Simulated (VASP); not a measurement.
Set up this calculation in VASP 6.6.1, as the native input.

```
Task                               : single point
Functional                         : r2SCAN0
Potentials or basis                : VASP PAW PBE potentials, release 64 (W_sv, S)
Cutoff                             : 520 eV
k mesh                             : 6 × 6 × 2
Occupations                        : gaussian, width 0.01 eV
Spin                               : no spin polarisation
Dipole correction                  : no
Grid for exact exchange (PRECFOCK) : Fast
Further INCAR settings             : ALGO = Normal; EDIFF = 1e-06; NBANDS = 35
Share of exact exchange            : 0.25
```

Crystal: WS2.

```
W S
1.0
     3.16994    0.00000    0.00000
    -1.58497    2.74525    0.00000
     0.00000    0.00000   12.49112
W S
2 4
Cartesian
  0.0000 1.8302 3.1228
  1.5850 0.9151 9.3683
  0.0000 1.8302 7.8056
  1.5850 0.9151 1.5600
  0.0000 1.8302 10.9311
  1.5850 0.9151 4.6855
```

One way to write it, as run:

POSCAR

```
WS2
1.0
    3.1699447091      0.0000000000      0.0000000000
   -1.5849723546      2.7452526467      0.0000000000
    0.0000000000      0.0000000000     12.4911158352
W S
2 4
Direct
    0.3333333333      0.6666666667      0.2500000000
    0.6666666667      0.3333333333      0.7500000000
    0.3333333333      0.6666666667      0.6248924628
    0.6666666667      0.3333333333      0.1248924628
    0.3333333333      0.6666666667      0.8751075372
    0.6666666667      0.3333333333      0.3751075372
```

INCAR.step1

```
SYSTEM = WS2
PREC     = Accurate       ! precision mode
ENCUT    = 520            ! plane-wave cutoff, eV
EDIFF    = 1E-5           ! SCF threshold, eV
ISMEAR   = 0              ! smearing method
SIGMA    = 0.01           ! smearing width, eV
LREAL    = .FALSE.        ! projectors in reciprocal space
LASPH    = .TRUE.         ! aspherical terms in the spheres
NELM     = 80             ! most SCF steps
ALGO     = Normal         ! electronic algorithm
ISIF     = 2              ! what is computed and relaxed
LWAVE    = .TRUE.         ! write WAVECAR
NBANDS   = 35             ! bands
GGA      = PE             ! functional
KPAR     = 4
```

INCAR.step2

```
SYSTEM = WS2
PREC     = Accurate       ! precision mode
ENCUT    = 520            ! plane-wave cutoff, eV
EDIFF    = 1E-6           ! SCF threshold, eV
ISMEAR   = 0              ! smearing method
SIGMA    = 0.01           ! smearing width, eV
LREAL    = .FALSE.        ! projectors in reciprocal space
LASPH    = .TRUE.         ! aspherical terms in the spheres
NELM     = 80             ! most SCF steps
ALGO     = Normal         ! electronic algorithm
ISIF     = 2              ! what is computed and relaxed
LWAVE    = .FALSE.        ! write WAVECAR
LCHARG   = .TRUE.         ! write CHGCAR
METAGGA  = R2SCAN         ! meta-GGA
LHFCALC  = .TRUE.         ! exact exchange
AEXX     = 0.25           ! exact-exchange fraction
LMIXTAU  = .TRUE.       
PRECFOCK = Fast         
LVHAR    = .TRUE.       
NBANDS   = 35             ! bands
ISTART   = 1            
KPAR     = 4
```

KPOINTS

```
regular mesh
0
G
  6 6 2
  0 0 0
```

Potentials or basis: VASP PAW PBE potentials, release 64 (W_sv, S).

Run with:

```sh
$ cat potpaw_PBE.64/W_sv/POTCAR potpaw_PBE.64/S/POTCAR > POTCAR
$ cp INCAR.step1 INCAR
$ mpirun -np 4 vasp_std > vasp.out
$ cp INCAR.step2 INCAR
$ mpirun -np 4 vasp_std > vasp.out
```

It gave:

The pressure is -2.6 GPa, the largest force is 0.441 eV/Å and the band gap on the k mesh is 2.36 eV (least direct gap 3.01 eV).

Caveat: the PAW data sets were made with another functional, which shifts forces and pressure a little; spin-orbit coupling is left out, which moves the levels of the heavy elements.

Run time: 10 min on 4 MPI ranks on Intel(R) Xeon(R) 6975P-C (Granite Rapids), with other jobs on the host, peak memory 0.29 GiB a rank.
